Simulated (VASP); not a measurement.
# VO2 (P4_2/mnm) in VASP: settings compared

Aim: see how the results for VO2 move with the level of theory and the settings. Levels: PBEsol+D3(BJ), PBEsol. Tasks: single point.

Everything below comes from runs of VASP 6.6.1. Logs are shortened: lines on timing, memory, paths and dates and some standing lists are left out, and cuts for length are marked.

## Step 1: The cell of the first run

It takes space group P4_2/mnm (No. 136, tetragonal). The conventional cell has a = 4.516 Å, b = 4.516 Å, c = 2.789 Å, α = 90.00°, β = 90.00°, γ = 90.00°. Within 2.5 Å of V (site symmetry mmm) lie 6 O at 1.90 to 1.91 Å. O (site symmetry m2m) has 3 V at 1.90 to 1.91 Å and 11 O at 2.57 to 2.79 Å within 2.8 Å.

## Step 2: Single point, PBEsol+D3(BJ), collinear spin, ferromagnetic start

Contents of INCAR:

```
ALGO = Normal
EDIFF = 1E-6
ENCUT = 600
GGA = PS
GGA_COMPAT = F
ISIF = 2
ISMEAR = -1
ISPIN = 2
IVDW = 12
LASPH = T
LCHARG = F
LMAXMIX = 4
LORBIT = 11
LREAL = F
LWAVE = F
MAGMOM = 2 2 0 0 0 0
NBANDS = 38
NELM = 200
PREC = Accurate
SIGMA = 0.05
```

Contents of KPOINTS:

```
k-points
0
Gamma
  6 6 9
```

Contents of POSCAR:

```
VO2
1.0
    4.5156698337      0.0000000000      0.0000000000
    0.0000000000      4.5156698337      0.0000000000
    0.0000000000      0.0000000000      2.7893487638
V O
2 4
Direct
    0.5000000000      0.5000000000      0.5000000000
    0.0000000000      0.0000000000      0.0000000000
    0.2015175236      0.7984824764      0.5000000000
    0.7984824764      0.2015175236      0.5000000000
    0.7015175236      0.7015175236      0.0000000000
    0.2984824764      0.2984824764      0.0000000000
```

Potentials or basis: VASP PAW PBE potentials, release 64 (V_sv, O).

The run is started by

```
> cat potpaw_PBE.64/V_sv/POTCAR potpaw_PBE.64/O/POTCAR > POTCAR
> mpirun -np 1 vasp_std > vasp.out
```

OUTCAR:

```text
EDIFF = 1E-6
   ENCUT = 600
   GGA = PS
   ISIF = 2
   ISMEAR = -1
   ISPIN = 2
   IVDW = 12
   LASPH = T
   LORBIT = 11
   LREAL = F
   NELM = 200
   PREC = Accurate
 IVDW          = 12

 ion  position               nearest neighbor table
   1  0.500  0.500  0.500-   5 1.90   6 1.90   5 1.90   6 1.90   3 1.91   4 1.91
   2  0.000  0.000  0.000-   3 1.90   4 1.90   3 1.90   4 1.90   5 1.91   6 1.91
   3  0.202  0.798  0.500-   2 1.90   2 1.90   1 1.91
   4  0.798  0.202  0.500-   2 1.90   2 1.90   1 1.91
   5  0.702  0.702  0.000-   1 1.90   1 1.90   2 1.91
   6  0.298  0.298  0.000-   1 1.90   1 1.90   2 1.91

  LATTYP: Found a simple tetragonal cell.
 ALAT       =     4.5156698337
 C/A-ratio  =     0.6177043200

  Lattice vectors:

 A1 = (   4.5156698337,   0.0000000000,   0.0000000000)
 A2 = (   0.0000000000,   4.5156698337,   0.0000000000)
 A3 = (   0.0000000000,   0.0000000000,   2.7893487638)

Analysis of symmetry for initial positions (statically):
=====================================================================
 Subroutine PRICEL returns:
 Original cell was already a primitive cell.

 Routine SETGRP: Setting up the symmetry group for a
 simple tetragonal supercell.

 Subroutine GETGRP returns: Found 16 space group operations
 (whereof  8 operations were pure point group operations)
 out of a pool of 16 trial point group operations.

The static configuration has the point symmetry D_2h.
 The point group associated with its full space group is D_4h.

Analysis of symmetry for dynamics (positions and initial velocities):
=====================================================================
 Subroutine PRICEL returns:
 Original cell was already a primitive cell.

 Routine SETGRP: Setting up the symmetry group for a
 simple tetragonal supercell.

 Subroutine GETGRP returns: Found 16 space group operations
 (whereof  8 operations were pure point group operations)
 out of a pool of 16 trial point group operations.

The dynamic configuration has the point symmetry D_2h.
 The point group associated with its full space group is D_4h.

Analysis of structural, dynamic, and magnetic symmetry:
=====================================================================
 Subroutine PRICEL returns:
 Original cell was already a primitive cell.

 Routine SETGRP: Setting up the symmetry group for a
 simple tetragonal supercell.

 Subroutine GETGRP returns: Found 16 space group operations
 (whereof  8 operations were pure point group operations)
 out of a pool of 16 trial point group operations.

The overall configuration has the point symmetry D_2h.
 The point group associated with its full space group is D_4h.

 Subroutine INISYM returns: Found 16 space group operations
 (whereof  8 operations are pure point group operations),
 and found     1 'primitive' translations

----------------------------------------------------------------------------------------

                                     Primitive cell

  volume of cell :      56.8784

  direct lattice vectors                    reciprocal lattice vectors
     4.515669834  0.000000000  0.000000000     0.221451089  0.000000000  0.000000000
     0.000000000  4.515669834  0.000000000     0.000000000  0.221451089  0.000000000
     0.000000000  0.000000000  2.789348764     0.000000000  0.000000000  0.358506621

  length of vectors
     4.515669834  4.515669834  2.789348764     0.221451089  0.221451089  0.358506621

  position of ions in fractional coordinates (direct lattice)
     0.500000000  0.500000000  0.500000000
     0.000000000  0.000000000  0.000000000
     0.201517524  0.798482476  0.500000000
     0.798482476  0.201517524  0.500000000
     0.701517524  0.701517524  0.000000000
     0.298482476  0.298482476  0.000000000

  ion indices of the primitive-cell ions
   primitive index   ion index
                 1           1
                 2           2
                 3           3
                 4           4
                 5           5
                 6           6

[... 28 lines left out ...]
  0.000000  0.000000  0.000000      1.000000
  0.166667  0.000000  0.000000      4.000000
  0.333333  0.000000  0.000000      4.000000
  0.500000  0.000000  0.000000      2.000000
  0.166667  0.166667  0.000000      4.000000
  0.333333  0.166667  0.000000      8.000000
[... 16 lines left out ...]
  0.333333  0.000000  0.222222      8.000000
  0.500000  0.000000  0.222222      4.000000
 [... further k-points ...]
   k-points           NKPTS =     50   k-points in BZ     NKDIM =     50   number of bands    NBANDS=     38
   number of dos      NEDOS =    301   number of ions     NIONS =      6
   total plane-waves  NPLWV =  31104
   dimension x,y,z NGX =    36 NGY =   36 NGZ =   24
   dimension x,y,z NGXF=    72 NGYF=   72 NGZF=   48
   ions per type =               2   4
   NGX,Y,Z   is equivalent  to a cutoff of  13.25, 13.25, 14.30 a.u.
   NGXF,Y,Z  is equivalent  to a cutoff of  26.51, 26.51, 28.61 a.u.
 SYSTEM =  unknown system
   PREC   = accura    normal or accurate (medium, high low for compatibility)
   ISTART =      0    job   : 0-new  1-cont  2-samecut
   ICHARG =      2    charge: 1-file 2-atom 10-const
   ISPIN  =      2    spin polarized calculation?
   LNONCOLLINEAR =      F non collinear calculations
   LSORBIT =      F    spin-orbit coupling
   LASPH  =      T    aspherical Exc in radial PAW
   ENCUT  =  600.0 eV  44.10 Ry    6.64 a.u.   9.02  9.02  5.57*2*pi/ulx,y,z
   NELM   =    200;   NELMIN=  2; NELMDL= -5     # of ELM steps
   EDIFF  = 0.1E-05   stopping-criterion for ELM
   LREAL  =      F    real-space projection
   EDIFFG = 0.1E-04   stopping-criterion for IOM
   NSW    =      0    number of steps for IOM
   IBRION =     -1    ionic relax: 0-MD 1-quasi-New 2-CG
   NFREE  =      0    steps in history (QN), initial steepest desc. (CG)
   ISIF   =      2    stress and relaxation
   ISYM   =      2    0-nonsym 1-usesym 2-fastsym
   POTIM  = 0.5000    time-step for ionic-motion
   TEBEG  =    0.0;   TEEND  =   0.0 temperature during run
   PSTRESS=    0.0 pullay stress
   NELECT =      50.0000    total number of electrons
   NUPDOWN=      -1.0000    fix difference up-down
   EMIN   =  10.00;   EMAX   =-10.00  energy-range for DOS
   EFERMI =   0.00;   METHOD = LEGACY
   ISMEAR =    -1;   SIGMA  =   0.05  broadening in eV -4-tet -1-fermi 0-gaus
   EFERMI_NEDOS =   21; number of points for ismear=-14 and -15
   IALGO  =     38    algorithm
   IMIX   =      4    mixing-type and parameters
     AMIX     =   0.40;   BMIX     =  1.00
     AMIX_MAG =   1.60;   BMIX_MAG =  1.00
  volume/ion in A,a.u.               =       9.48        63.97
  Fermi-wavevector in a.u.,A,eV,Ry     =   1.568252  2.963566 33.462352  2.459413
  Thomas-Fermi vector in A             =   2.670311
   LORBIT       =     11    0 simple, 1 ext, 2 COOP (PROOUT), +10 PAW based schemes
   GGA     = PS    functional components
   LHFCALC =     F    Hartree Fock is set to
   AEXX    =    0.0000 exact exchange contribution
   IVDW    =    12    specifies the selected vdW correction
   LEPSILON=     F    determine dielectric tensor
   LRPA    =     F    only Hartree local field effects (RPA)
 spin polarized calculation
  energy-cutoff  :      600.00
  volume of cell :       56.88
 maximum number of plane-waves:      1922
   NGX = 19   NGY = 19   NGZ = 11

 number of electron      50.0000011 magnetization       1.9451141

 Free energy of the ion-electron system (eV)
  ---------------------------------------------------
  ext. energy  EPLUGINS =         0.00000000
  ---------------------------------------------------
  free energy    TOTEN  =       -54.64397834 eV

  energy without entropy =      -54.62093219  energy(sigma->0) =      -54.63245526

 E-fermi :   6.7155     XC(G=0): -12.2729

 val. band max:        6.7147898747   @ k =   0.1667   0.0000   0.1111
 cond. band min:       6.7359257872   @ k =   0.0000   0.0000   0.0000
 fundamental gap:      0.0211359125
 Fermi energy:         6.7155245734

 spin component 1

 k-point     1 :       0.0000    0.0000    0.0000
  band No.  band energies     occupation
      1     -59.1056      1.00000
      2     -59.0940      1.00000
      3     -33.0861      1.00000
      4     -33.0861      1.00000
      5     -32.9792      1.00000
      6     -32.9792      1.00000
[... 949 lines left out ...]
     36      16.9660      0.00000
     37      20.3183      0.00000

 [... further k-points ...]

 spin component 2

 k-point     1 :       0.0000    0.0000    0.0000
  band No.  band energies     occupation
      1     -58.0810      1.00000
      2     -58.0686      1.00000
      3     -32.0783      1.00000
      4     -32.0783      1.00000
      5     -31.9811      1.00000
      6     -31.9599      1.00000
[... 949 lines left out ...]
     36      17.0683      0.00000
     37      20.5924      0.00000

 [... further k-points ...]

 [bands above 37 left out]

------------------------ aborting loop because EDIFF is reached ----------------------------------------

 Edisp (eV)   -1.25220

 E8    (eV) :    -0.7706

  FORCE on cell =-STRESS in cart. coord.  units (eV):
  Direction    XX          YY          ZZ          XY          YZ          ZX
  --------------------------------------------------------------------------------------
  -------------------------------------------------------------------------------------
  Total       0.17181     0.17181     0.28304     0.00000     0.00000     0.00000
  in kB       4.83953     4.83953     7.97273     0.00000     0.00000     0.00000
  external pressure =        5.88 kB  Pullay stress =        0.00 kB

 VOLUME and BASIS-vectors are now :
 -----------------------------------------------------------------------------
  energy-cutoff  :      600.00
  volume of cell :       56.88
      direct lattice vectors                 reciprocal lattice vectors
     4.515669834  0.000000000  0.000000000     0.221451089  0.000000000  0.000000000
     0.000000000  4.515669834  0.000000000     0.000000000  0.221451089  0.000000000
     0.000000000  0.000000000  2.789348764     0.000000000  0.000000000  0.358506621

 POSITION                                       TOTAL-FORCE (eV/Angst)
 -----------------------------------------------------------------------------------
      2.25783      2.25783      1.39467        -0.000000      0.000000      0.000000
      0.00000      0.00000      0.00000        -0.000000      0.000000      0.000000
      0.90999      3.60568      1.39467         0.017244     -0.017244     -0.000000
      3.60568      0.90999      1.39467        -0.017244      0.017244      0.000000
      3.16782      3.16782      0.00000         0.017244      0.017244      0.000000
      1.34785      1.34785      0.00000        -0.017244     -0.017244     -0.000000
 -----------------------------------------------------------------------------------
    total drift:                                0.000000      0.000000      0.000000

  FREE ENERGIE OF THE ION-ELECTRON SYSTEM (eV)
  ---------------------------------------------------
  free  energy   TOTEN  =       -55.8961760760 eV

  energy  without entropy=      -55.8731299172  energy(sigma->0) =      -55.88465300

 total charge

# of ion       s       p       d       tot
------------------------------------------
    1        2.301   6.375   2.983  11.660
    2        2.301   6.375   2.983  11.660
    3        1.566   3.480   0.000   5.045
    4        1.566   3.480   0.000   5.045
    5        1.566   3.480   0.000   5.045
    6        1.566   3.480   0.000   5.045
--------------------------------------------------
tot         10.866  26.670   5.966  43.501

 magnetization (x)

# of ion       s       p       d       tot
------------------------------------------
    1        0.012   0.012   0.967   0.992
    2        0.012   0.012   0.967   0.992
    3       -0.002  -0.038   0.000  -0.040
    4       -0.002  -0.038   0.000  -0.040
    5       -0.002  -0.038   0.000  -0.040
    6       -0.002  -0.038   0.000  -0.040
--------------------------------------------------
tot          0.017  -0.127   1.935   1.825
```

It took 4.5 min on 1 thread of Oxide Virtual Turin-like, shared host; peak memory 0.29 GiB.

What came out:

- Free energy: -55.8962 eV
- Pressure: 0.6 GPa
- Largest force: 0.024 eV/Å
- Net moment: 1.95 μB per cell
- Site moments: V +0.99; O -0.04 μB
- Valence electrons inside the program's atomic spheres: V 11.66; O 5.04
- Dispersion energy per atom: -0.209 eV

Forces on the atoms (eV/Å):
```
V    0.000  0.000  0.000
V    0.000  0.000  0.000
O    0.017 -0.017  0.000
O   -0.017  0.017  0.000
O    0.017  0.017  0.000
O   -0.017 -0.017  0.000
```

Caveat: the PAW data sets were made with another functional, which shifts forces and pressure a little; semilocal functionals often make such compounds metallic where correlation or magnetic order opens a gap, which also shifts bond lengths. With open d or f shells a metallic result of PBEsol can be an artefact of self-interaction; +U or a hybrid may open a gap.

## Step 3: Single point, PBEsol, collinear spin, ferromagnetic start

This run uses another cell than the first one, of 9.61 Å³/atom.

Contents of INCAR:

```
PREC = Accurate
ENCUT = 600
EDIFF = 1E-6
ISMEAR = -1
SIGMA = 0.05
LREAL = F
LASPH = T
NELM = 200
ALGO = Normal
ISIF = 2
LWAVE = F
LCHARG = T
ISPIN = 2
MAGMOM = 2 2 0 0 0 0
LORBIT = 11
LMAXMIX = 4
GGA = PS
LELF = T
LVHAR = T
NBANDS = 38
GGA_COMPAT = F
```

Contents of KPOINTS:

```
Automatic mesh
0
Gamma
  6 6 9
```

Contents of POSCAR:

```
VO2
1.0
    4.5366643894      0.0000000000      0.0000000000
    0.0000000000      4.5366643894      0.0000000000
    0.0000000000      0.0000000000      2.8017539177
V O
2 4
Direct
    0.5000000000      0.5000000000      0.5000000000
    0.0000000000      0.0000000000      0.0000000000
    0.2009703597      0.7990296403      0.5000000000
    0.7990296403      0.2009703597      0.5000000000
    0.7009703597      0.7009703597      0.0000000000
    0.2990296403      0.2990296403      0.0000000000
```

Potentials or basis: VASP PAW PBE potentials, release 64 (V_sv, O).

The run is started by

```
> cat potpaw_PBE.64/V_sv/POTCAR potpaw_PBE.64/O/POTCAR > POTCAR
> mpirun -np 1 vasp_std > vasp.out
```

Wall time 4.1 min (1 thread of Oxide Virtual Turin-like, shared host); peak memory 0.28 GiB.

The run converged. Its results:

```
Free energy                                           : -54.6578 eV
Pressure                                              : 0.6 GPa
Largest force                                         : 0.025 eV/Å
Net moment                                            : 1.96 μB per cell
Site moments                                          : V +1.00; O -0.04 μB
Valence electrons inside the program's atomic spheres : V 11.62; O 5.04
```

Forces on the atoms (eV/Å):
```
V    0.000  0.000  0.000
V    0.000  0.000  0.000
O    0.017 -0.017  0.000
O   -0.017  0.017  0.000
O    0.017  0.017  0.000
O   -0.017 -0.017  0.000
```

Stress tensor (GPa, compression positive):
```
0.46 0.00 0.00
0.00 0.46 0.00
0.00 0.00 0.77
```

Levels at points of the mesh, in eV from the Fermi level:
Spin up:
```csv
k point,band 22,band 23,band 24,band 25,band 26,band 27,band 28,band 29,band 30,band 31
"(0.00, 0.00, 0.00)",-2.04,-2.04,-1.60,-1.08,-0.88,-0.31,-0.31,-0.26,1.92,2.02
"(0.50, 0.00, 0.00)",-3.30,-2.32,-2.32,-0.35,-0.35,0.36,0.36,1.03,1.03,3.76
"(0.50, 0.50, 0.00)",-2.93,-2.80,-2.80,-1.06,-1.06,-0.29,-0.29,1.46,1.46,3.41
```
Spin down:
```tsv
k point	band 20	band 21	band 22	band 23	band 24	band 25	band 26	band 27	band 28	band 29
(0.00, 0.00, 0.00)	-3.55	-2.19	-2.11	-2.11	-1.57	0.02	0.06	0.72	0.84	0.84
(0.50, 0.00, 0.00)	-5.03	-3.19	-3.19	-2.36	-2.36	0.65	0.65	1.44	1.44	1.94
(0.50, 0.50, 0.00)	-4.07	-2.94	-2.94	-2.84	-2.84	-0.03	-0.03	0.86	0.86	2.27
```

Caveat: the PAW data sets were made with another functional, which shifts forces and pressure a little; semilocal functionals often make such compounds metallic where correlation or magnetic order opens a gap, which also shifts bond lengths.
